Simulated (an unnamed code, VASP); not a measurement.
# Two plane-wave programs on SiNi

INCAR

```
SYSTEM = SiNi
PREC = Accurate
ENCUT = 600
EDIFF = 1E-6
ISMEAR = 0
SIGMA = 0.1
LREAL = .FALSE.
LASPH = .TRUE.
NELM = 120
ALGO = Normal
ISIF = 2
LWAVE = .FALSE.
LCHARG = .FALSE.
GGA = PE
NBANDS = 38
GGA_COMPAT = .FALSE.
```

File KPOINTS:

```
regular mesh
0
G
  12 18 10
  0 0 0
```

POSCAR

```
SiNi
1.0
    5.1731000000      0.0000000000      0.0000000000
    0.0000000000      3.3381000000      0.0000000000
    0.0000000000      0.0000000000      5.6049000000
Si Ni
4 4
Direct
    0.3212800000      0.7500000000      0.0825000000
    0.1787200000      0.2500000000      0.5825000000
    0.8212800000      0.7500000000      0.4175000000
    0.6787200000      0.2500000000      0.9175000000
    0.0077900000      0.2500000000      0.1875200000
    0.4922100000      0.7500000000      0.6875200000
    0.5077900000      0.2500000000      0.3124800000
    0.9922100000      0.7500000000      0.8124800000
```

Input for the unnamed code:

```yaml
crystal:
  lattice:
    - [5.1731, 0.0, 0.0]
    - [0.0, 3.3381, 0.0]
    - [0.0, 0.0, 5.6049]
  atoms:
    - { symbol: Si, position: [0.32128, 0.75, 0.0825] }
    - { symbol: Si, position: [0.17872, 0.25, 0.5825] }
    - { symbol: Si, position: [0.82128, 0.75, 0.4175] }
    - { symbol: Si, position: [0.67872, 0.25, 0.9175] }
    - { symbol: Ni, position: [0.00779, 0.25, 0.18752] }
    - { symbol: Ni, position: [0.49221, 0.75, 0.68752] }
    - { symbol: Ni, position: [0.50779, 0.25, 0.31248] }
    - { symbol: Ni, position: [0.99221, 0.75, 0.81248] }
basis:
  ecutwfc: 420
kpoints:
  mp_grid: { grid: [12, 18, 10] }
hamiltonian:
  xc: pbe
  pseudopotentials: { kind: paw }
scf:
  occupations: { method: gaussian, width: 0.1 }
output:
  forces: true
  stress: true
  eigenvalues: true
```

Alike in both runs: task single point; functional PBE; k mesh 12 × 18 × 10; occupations gaussian, width 0.1 eV; no spin polarisation.

```csv
,VASP,unnamed code
version,VASP 6.6.1,unnamed code
potentials or method,"VASP PAW PBE potentials, release 64 (Si, Ni)","scalar-relativistic, plane waves, PAW"
plane-wave cutoff (eV),600,420
valence electrons in the cell,56,88
```

```csv
,VASP,unnamed code,unnamed code less VASP
gap on the k mesh at the Fermi level (eV),none,none,-
pressure (GPa),1.7,1.8,+0.06
"traceless stress, the component that is largest in VASP (GPa)",-0.01,0.12,+0.131
rms of the force components (eV/Å),0.022,0.020,-0.0025
```

Atom by atom the forces differ by 0.004 eV/Å (rms over components). A gap of «none» marks a metal or a gap that the smearing closes. VASP's potentials hold 56 valence electrons a cell and the unnamed code's 88, so a difference there can come from the potentials and not from the codes.

Cost of the runs:

|  | unnamed code | VASP |
| --- | --- | --- |
| wall time | 57 s | not given |
| run on | 2 threads | 1 core |
| processor | Intel Xeon at 2.7 GHz | Intel Xeon 8259CL |
| launch command | `dft run input.yaml --threads 2 --pin off --max-ram 5120MiB --backend cpu --events-out ev --progress --plain --runs-dir out` | `mpirun -np 1 vasp_std > vasp.out` |

Each time is that of a single run on a shared host, so it is rough. A time includes anything else that the run computed. The unnamed code was a development build.
